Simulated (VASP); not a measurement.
Set up this calculation in VASP 6.6.1, as the native input.

```yaml
Task: relaxation of cell and atoms
Functional: LDA
Potentials_or_basis: VASP PAW LDA potentials, release 64 (Li_sv)
Cutoff: 600 eV
k_mesh: 17 × 17 × 17
Occupations: fermi-dirac, width 0.08 eV
Spin: no spin polarisation
Target_pressure: 5.6 GPa
Dipole_correction: no
Further_INCAR_settings: ALGO = Normal; EDIFF = 1e-06; IBRION = 2; EDIFFG = -0.005; NSW = 60; ISIF = 3
```

The structure of Li lies in POSCAR:

```
Li
1.0
    0.0000000000      1.9490620297      1.9490620297
    1.9490620297      0.0000000000      1.9490620297
    1.9490620297      1.9490620297      0.0000000000
Li
1
Direct
    0.0000000000      0.0000000000      0.0000000000
```

This isn't the form of Li at room conditions, which is bcc.

One way to write it, as run:

INCAR

```
PREC = Accurate ; ENCUT = 600
EDIFF = 1E-6 ; ISMEAR = -1
SIGMA = 0.08 ; LREAL = F
LASPH = T ; NELM = 100
ALGO = Normal ; ISIF = 3
LWAVE = F ; LCHARG = F
GGA = CA ; IBRION = 2
NSW = 60 ; EDIFFG = -0.005
PSTRESS = 56.0
```

KPOINTS

```
regular mesh
0
Gamma
  17 17 17
```

Potentials or basis: VASP PAW LDA potentials, release 64 (Li_sv).

Run with:

```sh
$ cat potpaw_LDA.64/Li_sv/POTCAR > POTCAR
$ mpirun -np 1 vasp_std > vasp.out
```

It gave:

```yaml
Relaxed_volume: 14.72 Å³/atom
Relaxed_cell: a = 2.751 Å, b = 2.751 Å, c = 2.751 Å, α = 60.00°, β = 60.00°, γ = 60.00°
Space_group_after_relaxing_to_0.1_Å: Fm-3m (No. 225)
Energy_change_on_relaxing_the_run_minimises_the_enthalpy: +3.0 meV/atom
Ionic_steps: 3
Pressure_after_relaxing: 5.6 GPa
Band_gap_on_the_k_mesh: zero (an odd number of electrons rules out a gap without spin polarisation)
```

Caveat: the cutoff is under 1.25 times the usual one of these potentials, so pressure, stress and relaxed cells hold a basis-set (Pulay) error; the cell is relaxed towards a set pressure, so the run minimises the enthalpy, not the energy.

Run time: 12 s on 1 thread of Intel Xeon 8481C, on a shared host, peak memory 0.13 GiB.
